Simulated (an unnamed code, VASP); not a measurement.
**AuI3 in VASP and in the unnamed code**

```
Au I
1.0
     5.69297    0.00000    0.00000
     0.00000    5.69297    0.00000
     0.00000    0.00000    5.69297
Au I
1 3
Direct
  0.00000 0.00000 0.00000
  0.50000 0.00000 0.00000
  0.00000 0.00000 0.50000
  0.00000 0.50000 0.00000
```

Alike in both runs: task single point; functional PBE; k mesh 6 × 6 × 6; occupations gaussian, width 0.05 eV; no spin polarisation.

```csv
,VASP,unnamed code
version,VASP 6.6.1,unnamed code
potentials or method,"VASP PAW PBE potentials, release 64 (Au, I)","scalar-relativistic, plane waves, PAW"
plane-wave cutoff (eV),520,420
valence electrons in the cell,32,70
```

The unnamed code gave:

| Quantity | Value |
| --- | --- |
| gap on the k mesh at the Fermi level (eV) | none |
| pressure (GPa) | 0.0 |

**Question.** Estimate VASP's values.

**Answer.** gap on the k mesh at the Fermi level (eV): none; pressure (GPa): -0.1.

A gap of «none» marks a metal or a gap that the smearing closes. With one functional, cell and mesh, what is left measures potentials, basis and numerics. VASP's potentials hold 32 valence electrons a cell and the unnamed code's 70, so a difference there can come from the potentials and not from the codes.

Neither program's run includes spin-orbit coupling.

Cost of the runs:

|  | VASP | unnamed code |
| --- | --- | --- |
| wall time | not given | 3.1 s |
| run on | 1 core | 2 threads |
| processor | Intel Xeon 6975P-C (Granite Rapids) | Arm Neoverse V2 |
| launch command | `mpirun -np 1 vasp_std > vasp.out` | `dft run input.yaml --threads 2 --pin off --max-ram 2662MiB --backend cpu --events-out ev --progress --plain --runs-dir out` |

Each run was timed once on a host shared with other jobs, which can slow it. A time includes anything else that the run computed. The unnamed code was a development build.
